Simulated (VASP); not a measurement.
A run of VASP 6.6.1 is set up as follows.

Contents of INCAR:

```
PREC = Accurate
ENCUT = 400
EDIFF = 1E-6
ISMEAR = -1
SIGMA = 0.05
LREAL = False
LASPH = True
NELM = 120
ALGO = Normal
ISIF = 2
LWAVE = False
LCHARG = False
LDIPOL = True
IDIPOL = 3
DIPOL = 0.5 0.5 0.500
GGA = PE
NBANDS = 34
GGA_COMPAT = False
NELMDL = -8
```

File KPOINTS:

```
regular mesh
0
Gamma
  7 5 1
```

POSCAR

```
GaS2
1.0
    3.6726755200      0.0000000000      0.0000000000
    0.0000000000      5.3461049200      0.0000000000
    0.0000000000      0.0000000000     20.5706192800
S Ga
4 2
Direct
    0.5000000000      0.7518200300      0.3645976768
    0.0000000000      0.2417238300      0.4543709498
    0.5000000000      0.7417238300      0.5456290502
    0.0000000000      0.2518200300      0.6354023232
    0.5000000000      0.5073656600      0.4507434133
    0.0000000000      0.0073656600      0.5492565867
```

Potentials or basis: VASP PAW PBE potentials, release 64 (S, Ga_d).

Launch:

```console
$ cat potpaw_PBE.64/S/POTCAR potpaw_PBE.64/Ga_d/POTCAR > POTCAR
$ mpirun -np 1 vasp_std > vasp.out
```

Task: Predict the band gap on the k mesh.

Result: Zero (bands 25 and 26 overlap by 0.54 eV).

Task: Predict the largest force.

Result: 0.528 eV/Å.

Forces in eV/Å, atoms in the order of the input:
```
S    0.000 -0.010 -0.123
S    0.000 -0.110 -0.517
S    0.000 -0.110  0.517
S    0.000 -0.010  0.123
Ga   0.000  0.120 -0.208
Ga   0.000  0.120  0.208
```

Run time: the PBE single point behind this (6 atoms in its input) took 3 min (wall time) on one MPI rank of Intel Xeon (Emerald Rapids). The host was shared with other jobs.
